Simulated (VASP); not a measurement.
# PaF2 in VASP: a series of runs, part 2 of 2

VASP 6.6.1. The steps go on from the part before.

## (3) Relaxation of shape and atoms at fixed volume, PBE+U, collinear spin

INCAR

```
PREC = Accurate
ENCUT = 600
EDIFF = 1E-6
ISMEAR = 0
SIGMA = 0.05
LREAL = F
LASPH = T
NELM = 150
ALGO = Normal
ISIF = 4
LWAVE = F
LCHARG = F
ISPIN = 2
MAGMOM = 1.92 0 0
LORBIT = 11
LMAXMIX = 6
LDAU = T
LDAUTYPE = 2
LDAUL = 3 -1
LDAUU = 3 0
LDAUJ = 0 0
LDAUPRINT = 1
GGA = PE
IBRION = 2
NSW = 60
EDIFFG = -0.04
```

KPOINTS

```
regular mesh
0
Gamma
  6 6 6
```

POSCAR

```
PaF2
1.0
    1.8779774083      1.0842507622      5.6778329954
   -1.8779774083      1.0842507622      5.6778329954
    0.0000000000     -2.1685015244      5.6778329954
Pa F
1 2
Direct
    0.0000000000      0.0000000000      0.0000000000
    0.2520000000      0.2520000000      0.2520000000
    0.7480000000      0.7480000000      0.7480000000
```

Potentials or basis: VASP PAW PBE potentials, release 64 (Pa, F).

Launch:

```console
> cat potpaw_PBE.64/Pa/POTCAR potpaw_PBE.64/F/POTCAR > POTCAR
> mpirun -np 1 vasp_std > vasp.out
```

OUTCAR:

```text
PREC = Accurate
   ENCUT = 600
   EDIFF = 1E-6
   ISMEAR = 0
   LREAL = F
   LASPH = T
   NELM = 150
   ISIF = 4
   ISPIN = 2
   LORBIT = 11
   GGA = PE
   IBRION = 2
   NSW = 60
   EDIFFG = -0.04

 ion  position               nearest neighbor table
   1  0.000  0.000  0.000-   3 2.57   2 2.57   3 2.57   3 2.57   2 2.57   2 2.57
   2  0.252  0.252  0.252-   1 2.57   1 2.57   1 2.57
   3  0.748  0.748  0.748-   1 2.57   1 2.57   1 2.57

  LATTYP: Found a trigonal (rhomboedric) cell.
 ALAT       =     6.0778438928
 COS(alpha) =     0.8090535273

  Lattice vectors:

 A1 = (   1.8779774083,   1.0842507622,   5.6778329954)
 A2 = (  -1.8779774083,   1.0842507622,   5.6778329954)
 A3 = (   0.0000000000,  -2.1685015244,   5.6778329954)

Analysis of symmetry for initial positions (statically):
=====================================================================
 Subroutine PRICEL returns:
 Original cell was already a primitive cell.

 Routine SETGRP: Setting up the symmetry group for a
 trigonal (rhombohedral) supercell.

 Subroutine GETGRP returns: Found 12 space group operations
 (whereof 12 operations were pure point group operations)
 out of a pool of 12 trial point group operations.

The static configuration has the point symmetry D_3d.

Analysis of symmetry for dynamics (positions and initial velocities):
=====================================================================
 Subroutine PRICEL returns:
 Original cell was already a primitive cell.

 Routine SETGRP: Setting up the symmetry group for a
 trigonal (rhombohedral) supercell.

 Subroutine GETGRP returns: Found 12 space group operations
 (whereof 12 operations were pure point group operations)
 out of a pool of 12 trial point group operations.

The dynamic configuration has the point symmetry D_3d.

Analysis of structural, dynamic, and magnetic symmetry:
=====================================================================
 Subroutine PRICEL returns:
 Original cell was already a primitive cell.

 Routine SETGRP: Setting up the symmetry group for a
 trigonal (rhombohedral) supercell.
[... 265 lines left out ...]
  ---------------------------------------------------
  free  energy   TOTEN  =       -19.4444367026 eV

  energy  without entropy=      -19.4418981183  energy(sigma->0) =      -19.44316741

[... ionic steps 4 to 7 ...]

--------------------------------------- Ionic step        8  -------------------------------------------

 number of electron      27.0000011 magnetization       1.1126562

------------------------ aborting loop because EDIFF is reached ----------------------------------------
[... 63 lines left out ...]
  FREE ENERGIE OF THE ION-ELECTRON SYSTEM (eV)
  ---------------------------------------------------
  free  energy   TOTEN  =       -19.7154977541 eV

  energy  without entropy=      -19.7140268434  energy(sigma->0) =      -19.71476230

atom =   1  type =  1  l = 3

 onsite density matrix

spin component  1

  0.0851 -0.0000  0.0000  0.0464 -0.0000  0.0000  0.0000
 -0.0000  0.0289 -0.0000  0.0000  0.0224 -0.0000  0.0000
  0.0000 -0.0000  0.0493  0.0000  0.0000  0.0224  0.0000
  0.0464  0.0000  0.0000  0.0563  0.0000  0.0000  0.0000
 -0.0000  0.0224  0.0000  0.0000  0.0493  0.0000  0.0000
  0.0000 -0.0000  0.0224  0.0000  0.0000  0.0289 -0.0000
  0.0000  0.0000  0.0000  0.0000  0.0000 -0.0000  0.8511

spin component  2

  0.0538 -0.0000  0.0000  0.0186 -0.0000  0.0000  0.0000
 -0.0000  0.0257 -0.0000  0.0000  0.0168 -0.0000  0.0000
  0.0000 -0.0000  0.0310  0.0000  0.0000  0.0168 -0.0000
  0.0186  0.0000  0.0000  0.0312  0.0000  0.0000  0.0000
 -0.0000  0.0168  0.0000  0.0000  0.0310  0.0000  0.0000
  0.0000 -0.0000  0.0168  0.0000  0.0000  0.0257 -0.0000
  0.0000  0.0000 -0.0000  0.0000  0.0000 -0.0000  0.0082

 occupancies and eigenvectors

  o =  0.0082  v =  0.0000  0.0000  0.0000  0.0000  0.0000  0.0000  0.0000  0.0000  0.0000 -0.0000 -0.0000 -0.0000  0.0000  1.0000      0.0000  0.0000  0.0000  0.0000  0.0000  0.0000  0.0000  0.0000  0.0000  0.0000  0.0000  0.0000  0.0000  0.0000
  o =  0.0114  v =  0.0000  0.0000  0.0000  0.0000  0.0000  0.0000  0.0000 -0.0000  0.7598  0.0002  0.0000 -0.6502 -0.0003 -0.0000      0.0000  0.0000  0.0000  0.0000  0.0000  0.0000  0.0000  0.0000  0.0000  0.0000  0.0000  0.0000  0.0000  0.0000
  o =  0.0114  v =  0.0000  0.0000  0.0000  0.0000  0.0000  0.0000  0.0000  0.0000  0.0003 -0.6502 -0.0000 -0.0002  0.7598 -0.0000      0.0000  0.0000  0.0000  0.0000  0.0000  0.0000  0.0000  0.0000  0.0000  0.0000  0.0000  0.0000  0.0000  0.0000
  o =  0.0145  v =  0.0000 -0.8410 -0.0000  0.0000  0.5411  0.0000 -0.0000  0.0000  0.0000  0.0000  0.0000  0.0000  0.0000  0.0000      0.0000  0.0000  0.0000  0.0000  0.0000  0.0000  0.0000  0.0000  0.0000  0.0000  0.0000  0.0000  0.0000  0.0000
  o =  0.0145  v = -0.0000 -0.0000  0.5411  0.0000  0.0000 -0.8410  0.0000  0.0000  0.0000  0.0000  0.0000  0.0000  0.0000  0.0000      0.0000  0.0000  0.0000  0.0000  0.0000  0.0000  0.0000  0.0000  0.0000  0.0000  0.0000  0.0000  0.0000  0.0000
  o =  0.0207  v =  0.0000  0.0000  0.0000  0.0000  0.0000  0.0000  0.0000  0.4899 -0.0000  0.0000 -0.8718  0.0000 -0.0000  0.0000      0.0000  0.0000  0.0000  0.0000  0.0000  0.0000  0.0000  0.0000  0.0000  0.0000  0.0000  0.0000  0.0000  0.0000
  o =  0.0222  v =  0.5930 -0.0000  0.0000 -0.8052  0.0000 -0.0000  0.0000  0.0000  0.0000  0.0000  0.0000  0.0000  0.0000  0.0000      0.0000  0.0000  0.0000  0.0000  0.0000  0.0000  0.0000  0.0000  0.0000  0.0000  0.0000  0.0000  0.0000  0.0000
  o =  0.0454  v =  0.0000  0.0000  0.0000  0.0000  0.0000  0.0000  0.0000 -0.0000 -0.6502  0.0000  0.0000 -0.7598  0.0000 -0.0000      0.0000  0.0000  0.0000  0.0000  0.0000  0.0000  0.0000  0.0000  0.0000  0.0000  0.0000  0.0000  0.0000  0.0000
  o =  0.0454  v =  0.0000  0.0000  0.0000  0.0000  0.0000  0.0000  0.0000  0.0000 -0.0000 -0.7598  0.0000 -0.0000 -0.6502  0.0000      0.0000  0.0000  0.0000  0.0000  0.0000  0.0000  0.0000  0.0000  0.0000  0.0000  0.0000  0.0000  0.0000  0.0000
  o =  0.0637  v =  0.0000 -0.5411  0.0000  0.0000 -0.8410  0.0000  0.0000  0.0000  0.0000  0.0000  0.0000  0.0000  0.0000  0.0000      0.0000  0.0000  0.0000  0.0000  0.0000  0.0000  0.0000  0.0000  0.0000  0.0000  0.0000  0.0000  0.0000  0.0000
  o =  0.0637  v =  0.0000 -0.0000 -0.8410  0.0000 -0.0000 -0.5411 -0.0000  0.0000  0.0000  0.0000  0.0000  0.0000  0.0000  0.0000      0.0000  0.0000  0.0000  0.0000  0.0000  0.0000  0.0000  0.0000  0.0000  0.0000  0.0000  0.0000  0.0000  0.0000
  o =  0.0643  v =  0.0000  0.0000  0.0000  0.0000  0.0000  0.0000  0.0000 -0.8718 -0.0000 -0.0000 -0.4899  0.0000 -0.0000  0.0000      0.0000  0.0000  0.0000  0.0000  0.0000  0.0000  0.0000  0.0000  0.0000  0.0000  0.0000  0.0000  0.0000  0.0000
  o =  0.1193  v = -0.8052 -0.0000 -0.0000 -0.5930  0.0000 -0.0000 -0.0000  0.0000  0.0000  0.0000  0.0000  0.0000  0.0000  0.0000      0.0000  0.0000  0.0000  0.0000  0.0000  0.0000  0.0000  0.0000  0.0000  0.0000  0.0000  0.0000  0.0000  0.0000
  o =  0.8511  v =  0.0000 -0.0000  0.0000  0.0000 -0.0000 -0.0000 -1.0000  0.0000  0.0000  0.0000  0.0000  0.0000  0.0000  0.0000      0.0000  0.0000  0.0000  0.0000  0.0000  0.0000  0.0000  0.0000  0.0000  0.0000  0.0000  0.0000  0.0000  0.0000

--------------------------------------- Ionic step       10  -------------------------------------------

 number of electron      26.9999998 magnetization       1.1111372

 Free energy of the ion-electron system (eV)
  ---------------------------------------------------
  ext. energy  EPLUGINS =         0.00000000
  ---------------------------------------------------
  free energy    TOTEN  =       -19.71683339 eV

  energy without entropy =      -19.71536161  energy(sigma->0) =      -19.71609750

 E-fermi :   4.0052     XC(G=0):  -8.1887

 val. band max:        3.9733766848   @ k =   0.5000   0.3333   0.3333
 cond. band min:       4.3041792068   @ k =   0.0000   0.0000   0.0000
 fundamental gap:      0.3308025220
 Fermi energy:         4.0051868427

 spin component 1

 k-point     1 :       0.0000    0.0000    0.0000
  band No.  band energies     occupation
      1     -39.0000      1.00000
      2     -21.3104      1.00000
      3     -20.7899      1.00000
      4     -14.9122      1.00000
      5     -13.9099      1.00000
      6     -13.9099      1.00000
[... 1033 lines left out ...]
  FREE ENERGIE OF THE ION-ELECTRON SYSTEM (eV)
  ---------------------------------------------------
  free  energy   TOTEN  =       -19.7168333946 eV

  energy  without entropy=      -19.7153616062  energy(sigma->0) =      -19.71609750

 reached required accuracy - stopping structural energy minimisation

 total charge

# of ion       s       p       d       f       tot
--------------------------------------------------
    1        2.122   5.843   1.298   1.343  10.607
    2        1.743   4.333   0.000   0.000   6.076
    3        1.743   4.333   0.000   0.000   6.076
--------------------------------------------------
tot          5.608  14.510   1.298   1.343  22.759

 magnetization (x)

# of ion       s       p       d       f       tot
--------------------------------------------------
    1        0.020   0.023   0.078   0.938   1.059
    2       -0.000  -0.004   0.000   0.000  -0.004
    3       -0.000  -0.004   0.000   0.000  -0.004
--------------------------------------------------
tot          0.020   0.015   0.078   0.938   1.051
```

Wall time 40 min (1 thread of Intel Xeon 6975P-C (Granite Rapids), shared host); peak memory 0.58 GiB.

Results:

- Free energy: -19.7168 eV
- Energy gained by relaxing: 227.1 meV/atom
- Ionic steps: 10
- Pressure after relaxing: -3.3 GPa
- Largest force after relaxing: 0.005 eV/Å
- Net moment: 1.11 μB per cell
- Site moments: Pa +1.06; F -0.00 μB
- Valence electrons inside the program's atomic spheres: Pa 10.61; F 6.08

Forces on the atoms (eV/Å):
```
Pa   0.000  0.000  0.000
F    0.000  0.000  0.005
F    0.000  0.000 -0.005
```

Stress tensor (GPa, compression positive):
```
-3.42  0.00  0.00
 0.00 -3.42  0.00
 0.00  0.00 -3.00
```

The path:
```tsv
step	energy change (eV)	largest force (eV/Å)	pressure (GPa)	volume (Å³)
1	0.0000	0.2510	-5.87	69.37
2	-0.1638	0.0100	-5.81	69.37
3	-0.4088	0.7294	-8.73	69.37
4	1.0909	3.2590	-13.59	69.37
5	-0.2046	1.0653	-10.45	69.37
6	-0.3402	1.0315	-9.12	69.37
7	-0.5391	0.9742	-5.52	69.37
8	-0.5847	0.9601	-6.82	69.37
9	-0.6798	0.1143	-2.75	69.37
10	-0.6812	0.0048	-3.28	69.37
```

Final structure:
```
CELL_PARAMETERS angstrom
1.66743 0.96269 7.20222
-1.66743 0.96269 7.20222
0.00000 -1.92539 7.20222
ATOMIC_POSITIONS crystal
Pa 0.00000 0.00000 0.00000
F 0.25946 0.25946 0.25946
F 0.74054 0.74054 0.74054
```

Eigenvalues of the final occupation matrices:
```
    site  spin  trace                         eigenvalues
site 1 f     1   1.15  0.01 0.01 0.02 0.06 0.06 0.12 0.85
site 1 f     2   0.21  0.01 0.01 0.01 0.02 0.05 0.05 0.06
```

Caveat: a cell axis changed by over 15 % at a fixed basis, so the end point is rough; spin-orbit coupling is left out, which moves the levels of the heavy elements.
